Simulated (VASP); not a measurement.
# CdSnO2 (P4mm) in VASP: a series of runs

CdSnO2 is run at these levels: PBE; tasks: single point.

Program: VASP 6.6.1. These are calculated values, not measurements. Logs are shortened: lines on timing, memory, paths and dates and some standing lists are left out, and cuts for length are marked.

## 1. The cell of the first run

Symmetry: P4mm, No. 99, tetragonal system. Conventional cell: a = 4.021 Å, b = 4.021 Å, c = 4.542 Å, α = 90.00°, β = 90.00°, γ = 90.00°. Within 3.0 Å of Cd (site symmetry 4mm) lie 4 O at 2.23 Å. Within 3.0 Å of Sn (site symmetry 4mm) lie 4 O at 2.23 Å. O (site symmetry 2mm) has 2 Cd at 2.23 Å and 2 Sn at 2.23 Å and 4 O at 2.84 Å within 3.0 Å.

The cell was generated, and may not be a known phase.

## 2. Single point, PBE

File INCAR:

```
ALGO     = Normal         # electronic algorithm
EDIFF    = 1E-6           # SCF threshold, eV
ENCUT    = 520            # plane-wave cutoff, eV
GGA      = PE             # functional
ISIF     = 2              # what is computed and relaxed
ISMEAR   = 0              # smearing method
LASPH    = T              # aspherical terms in the spheres
LCHARG   = T              # write CHGCAR
LELF     = T              # ELF
LREAL    = F              # projectors in reciprocal space
LVHAR    = T            
LWAVE    = F              # write WAVECAR
NBANDS   = 27             # bands
NELM     = 60             # most SCF steps
PREC     = Accurate       # precision mode
SIGMA    = 0.15           # smearing width, eV
```

File KPOINTS:

```
k-points
0
Gamma
  3 3 3
```

File POSCAR:

```
CdSnO2
1.0
    4.0210455002      0.0000000000      0.0000000000
    0.0000000000      4.0210455002      0.0000000000
    0.0000000000      0.0000000000      4.5417191866
Cd Sn O
1 1 2
Direct
    0.0000000000      0.0000000000      1.1087433040
    0.5000000000      0.5000000000      0.6811025847
    0.5000000000      0.0000000000     -0.1045190843
    0.0000000000      0.5000000000     -0.1045190843
```

Potentials or basis: VASP PAW PBE potentials, release 64 (Cd, Sn_d, O).

Command:

```bash
$ cat potpaw_PBE.64/Cd/POTCAR potpaw_PBE.64/Sn_d/POTCAR potpaw_PBE.64/O/POTCAR > POTCAR
$ mpirun -np 1 vasp_std > vasp.out
```

OUTCAR:

```text
EDIFF = 1E-6
   ENCUT = 520
   GGA = PE
   ISIF = 2
   ISMEAR = 0
   LASPH = T
   LREAL = F
   NELM = 60
   PREC = Accurate

 ion  position               nearest neighbor table
   1  0.000  0.000  0.109-   3 2.23   4 2.23   4 2.23   3 2.23   2 3.44   2 3.44   2 3.44   2 3.44

   2  0.500  0.500  0.681-   3 2.23   4 2.23   3 2.23   4 2.23   1 3.44   1 3.44   1 3.44   1 3.44

   3  0.500  0.000  0.895-   1 2.23   1 2.23   2 2.23   2 2.23
   4  0.000  0.500  0.895-   1 2.23   1 2.23   2 2.23   2 2.23

  LATTYP: Found a simple tetragonal cell.
 ALAT       =     4.0210455002
 C/A-ratio  =     1.1294871412

  Lattice vectors:

 A1 = (   4.0210455002,   0.0000000000,   0.0000000000)
 A2 = (   0.0000000000,   4.0210455002,   0.0000000000)
 A3 = (   0.0000000000,   0.0000000000,   4.5417191866)

Analysis of symmetry for initial positions (statically):
=====================================================================
 Subroutine PRICEL returns:
 Original cell was already a primitive cell.

 Routine SETGRP: Setting up the symmetry group for a
 simple tetragonal supercell.

 Subroutine GETGRP returns: Found  8 space group operations
 (whereof  8 operations were pure point group operations)
 out of a pool of 16 trial point group operations.

The static configuration has the point symmetry C_4v.

Analysis of symmetry for dynamics (positions and initial velocities):
=====================================================================
 Subroutine PRICEL returns:
 Original cell was already a primitive cell.

 Routine SETGRP: Setting up the symmetry group for a
 simple tetragonal supercell.

 Subroutine GETGRP returns: Found  8 space group operations
 (whereof  8 operations were pure point group operations)
 out of a pool of 16 trial point group operations.

The dynamic configuration has the point symmetry C_4v.

 Subroutine INISYM returns: Found  8 space group operations
 (whereof  8 operations are pure point group operations),
 and found     1 'primitive' translations

----------------------------------------------------------------------------------------

                                     Primitive cell

  volume of cell :      73.4342

  direct lattice vectors                    reciprocal lattice vectors
     4.021045500  0.000000000  0.000000000     0.248691541  0.000000000  0.000000000
     0.000000000  4.021045500  0.000000000     0.000000000  0.248691541  0.000000000
     0.000000000  0.000000000  4.541719187     0.000000000  0.000000000  0.220180940

  length of vectors
     4.021045500  4.021045500  4.541719187     0.248691541  0.248691541  0.220180940

  position of ions in fractional coordinates (direct lattice)
     0.000000000  0.000000000  0.108743304
     0.500000000  0.500000000  0.681102585
     0.500000000  0.000000000  0.895480916
     0.000000000  0.500000000  0.895480916

  ion indices of the primitive-cell ions
   primitive index   ion index
                 1           1
                 2           2
                 3           3
                 4           4

----------------------------------------------------------------------------------------

 KPOINTS: k-points

Automatic generation of k-mesh.
 Grid dimensions read from file:
 generate k-points for:    3    3    3

 Generating k-lattice:

  Cartesian coordinates                     Fractional coordinates (reciprocal lattice)
     0.082897180  0.000000000  0.000000000     0.333333333  0.000000000  0.000000000
     0.000000000  0.082897180  0.000000000     0.000000000  0.333333333  0.000000000
     0.000000000  0.000000000  0.073393647     0.000000000  0.000000000  0.333333333

  Length of vectors
     0.082897180  0.082897180  0.073393647

  Shift w.r.t. Gamma in fractional coordinates (k-lattice)
     0.000000000  0.000000000  0.000000000

 Subroutine IBZKPT returns following result:
 ===========================================

 Found      6 irreducible k-points:

 Following reciprocal coordinates:
            Coordinates               Weight
  0.000000  0.000000  0.000000      1.000000
  0.333333  0.000000  0.000000      4.000000
  0.333333  0.333333  0.000000      4.000000
  0.000000  0.000000  0.333333      2.000000
  0.333333  0.000000  0.333333      8.000000
  0.333333  0.333333  0.333333      8.000000
   k-points           NKPTS =      6   k-points in BZ     NKDIM =      6   number of bands    NBANDS=     27
   number of dos      NEDOS =    301   number of ions     NIONS =      4
   total plane-waves  NPLWV =  32400
   dimension x,y,z NGX =    30 NGY =   30 NGZ =   36
   dimension x,y,z NGXF=    60 NGYF=   60 NGZF=   72
   ions per type =               1   1   2
   NGX,Y,Z   is equivalent  to a cutoff of  12.40, 12.40, 13.18 a.u.
   NGXF,Y,Z  is equivalent  to a cutoff of  24.81, 24.81, 26.36 a.u.
 SYSTEM =  unknown system
   PREC   = accura    normal or accurate (medium, high low for compatibility)
   ISTART =      0    job   : 0-new  1-cont  2-samecut
   ICHARG =      2    charge: 1-file 2-atom 10-const
   ISPIN  =      1    spin polarized calculation?
   LNONCOLLINEAR =      F non collinear calculations
   LSORBIT =      F    spin-orbit coupling
   LASPH  =      T    aspherical Exc in radial PAW
   ENCUT  =  520.0 eV  38.22 Ry    6.18 a.u.   7.48  7.48  8.44*2*pi/ulx,y,z
   NELM   =     60;   NELMIN=  2; NELMDL= -5     # of ELM steps
   EDIFF  = 0.1E-05   stopping-criterion for ELM
   LREAL  =      F    real-space projection
   EDIFFG = 0.1E-04   stopping-criterion for IOM
   NSW    =      0    number of steps for IOM
   IBRION =     -1    ionic relax: 0-MD 1-quasi-New 2-CG
   NFREE  =      0    steps in history (QN), initial steepest desc. (CG)
   ISIF   =      2    stress and relaxation
   ISYM   =      2    0-nonsym 1-usesym 2-fastsym
   POTIM  = 0.5000    time-step for ionic-motion
   TEBEG  =    0.0;   TEEND  =   0.0 temperature during run
   PSTRESS=    0.0 pullay stress
   NELECT =      38.0000    total number of electrons
   NUPDOWN=      -1.0000    fix difference up-down
   EMIN   =  10.00;   EMAX   =-10.00  energy-range for DOS
   EFERMI =   0.00;   METHOD = LEGACY
   ISMEAR =     0;   SIGMA  =   0.15  broadening in eV -4-tet -1-fermi 0-gaus
   EFERMI_NEDOS =   21; number of points for ismear=-14 and -15
   IALGO  =     38    algorithm
   IMIX   =      4    mixing-type and parameters
     AMIX     =   0.40;   BMIX     =  1.00
     AMIX_MAG =   1.60;   BMIX_MAG =  1.00
  volume/ion in A,a.u.               =      18.36       123.89
  Fermi-wavevector in a.u.,A,eV,Ry     =   1.314327  2.483717 23.503442  1.727454
  Thomas-Fermi vector in A             =   2.444587
   LORBIT       =      0    0 simple, 1 ext, 2 COOP (PROOUT), +10 PAW based schemes
   GGA     = PE    functional components
   LHFCALC =     F    Hartree Fock is set to
   AEXX    =    0.0000 exact exchange contribution
   IVDW    =     0    specifies the selected vdW correction
   LEPSILON=     F    determine dielectric tensor
   LRPA    =     F    only Hartree local field effects (RPA)
 non-spin polarized calculation
 Gauss-broadening in eV      SIGMA  =   0.15
  energy-cutoff  :      520.00
  volume of cell :       73.43
 maximum number of plane-waves:      1993
 NGX is ok and might be reduce to    30
   NGX = 15   NGY = 15   NGZ = 17

 number of electron      38.0000001 magnetization

 Free energy of the ion-electron system (eV)
  ---------------------------------------------------
  ext. energy  EPLUGINS =         0.00000000
  ---------------------------------------------------
  free energy    TOTEN  =       -18.45264162 eV

  energy without entropy =      -18.45264162  energy(sigma->0) =      -18.45264162

 E-fermi :   3.5733     XC(G=0):  -9.7878

 val. band max:        2.8781095317   @ k =   0.3333   0.0000   0.3333
 cond. band min:       4.5430310528   @ k =   0.0000   0.0000   0.3333
 fundamental gap:      1.6649215211
 Fermi energy:         3.5732816514

 k-point     1 :       0.0000    0.0000    0.0000
  band No.  band energies     occupation
      1     -17.6229      2.00000
      2     -17.4197      2.00000
      3     -17.3958      2.00000
      4     -17.3958      2.00000
      5     -17.3389      2.00000
      6     -15.0446      2.00000
[... 19 lines left out ...]
     26      12.7848      0.00000
     27      12.8519      0.00000

 k-point     2 :       0.3333    0.0000    0.0000
  band No.  band energies     occupation
      1     -17.5671      2.00000
      2     -17.4781      2.00000
      3     -17.3946      2.00000
      4     -17.3757      2.00000
      5     -17.3468      2.00000
      6     -14.6167      2.00000
[... 19 lines left out ...]
     26      12.9179      0.00000
     27      13.2490      0.00000

 k-point     3 :       0.3333    0.3333    0.0000
  band No.  band energies     occupation
      1     -17.5303      2.00000
      2     -17.4925      2.00000
      3     -17.3817      2.00000
      4     -17.3727      2.00000
      5     -17.3557      2.00000
      6     -14.3481      2.00000
[... 19 lines left out ...]
     26      13.0364      0.00000
     27      13.2888      0.00000

 k-point     4 :       0.0000    0.0000    0.3333
  band No.  band energies     occupation
      1     -17.6210      2.00000
      2     -17.4176      2.00000
      3     -17.3971      2.00000
      4     -17.3971      2.00000
      5     -17.3388      2.00000
      6     -15.0164      2.00000
[... 19 lines left out ...]
     26      13.6223      0.00000
     27      13.9572      0.00000

 k-point     5 :       0.3333    0.0000    0.3333
  band No.  band energies     occupation
      1     -17.5672      2.00000
      2     -17.4813      2.00000
      3     -17.3960      2.00000
      4     -17.3722      2.00000
      5     -17.3467      2.00000
      6     -14.5946      2.00000
[... 19 lines left out ...]
     26      12.9584      0.00000
     27      14.2046      0.00000

 k-point     6 :       0.3333    0.3333    0.3333
  band No.  band energies     occupation
      1     -17.5326      2.00000
      2     -17.4963      2.00000
      3     -17.3820      2.00000
      4     -17.3687      2.00000
      5     -17.3554      2.00000
      6     -14.3311      2.00000
[... 19 lines left out ...]
     26      13.1836      0.00000
     27      14.2455      0.00000

------------------------ aborting loop because EDIFF is reached ----------------------------------------

  FORCE on cell =-STRESS in cart. coord.  units (eV):
  Direction    XX          YY          ZZ          XY          YZ          ZX
  --------------------------------------------------------------------------------------
  -------------------------------------------------------------------------------------
  Total        0.3262662      0.3262662      0.3764497      0.0000000      0.0000000      0.0000000
  in kB        7.1184341      7.1184341      8.2133303      0.0000000      0.0000000      0.0000000
  external PRESSURE =       7.4833995 kB  Pullay stress =       0.0000000 kB

 VOLUME and BASIS-vectors are now :
 -----------------------------------------------------------------------------
  energy-cutoff  :      520.00
  volume of cell :       73.43
      direct lattice vectors                 reciprocal lattice vectors
     4.021045500  0.000000000  0.000000000     0.248691541  0.000000000  0.000000000
     0.000000000  4.021045500  0.000000000     0.000000000  0.248691541  0.000000000
     0.000000000  0.000000000  4.541719187     0.000000000  0.000000000  0.220180940

 POSITION                                       TOTAL-FORCE (eV/Angst)
 -----------------------------------------------------------------------------------
      0.00000      0.00000      0.49388         0.000000     -0.000000      0.154697
      2.01052      2.01052      3.09338         0.000000      0.000000     -0.090021
      2.01052      0.00000      4.06702         0.000000     -0.000000     -0.032338
      0.00000      2.01052      4.06702         0.000000     -0.000000     -0.032338
 -----------------------------------------------------------------------------------
    total drift:                                0.000000      0.000000     -0.000015

  FREE ENERGIE OF THE ION-ELECTRON SYSTEM (eV)
  ---------------------------------------------------
  free  energy   TOTEN  =       -18.4526416188 eV

  energy  without entropy=      -18.4526416188  energy(sigma->0) =      -18.45264162
```

Wall time 12 s (1 thread of Oxide Virtual Turin-like, shared host); peak memory 0.14 GiB.

What came out:

| Property | Result |
| --- | --- |
| Free energy | -18.4526 eV |
| Pressure | 0.7 GPa |
| Largest force | 0.155 eV/Å |
| Band gap on the k mesh | 1.66 eV (least direct gap 2.07 eV) |

Forces on the atoms (eV/Å):
```
Cd   0.000  0.000  0.155
Sn   0.000  0.000 -0.090
O    0.000  0.000 -0.032
O    0.000  0.000 -0.032
```

Levels at points of the mesh, in eV from the valence-band top:
```tsv
k point	band 17	band 18	band 19	band 20	band 21	band 22
(0.00, 0.00, 0.00)	-1.33	-1.33	-1.09	2.26	4.68	6.71
```

Caveat: the k points lie up to 0.52 Å⁻¹ apart; spin-orbit coupling is left out, which moves the levels of the heavy elements.

(Part 1 of 2 ends here.)
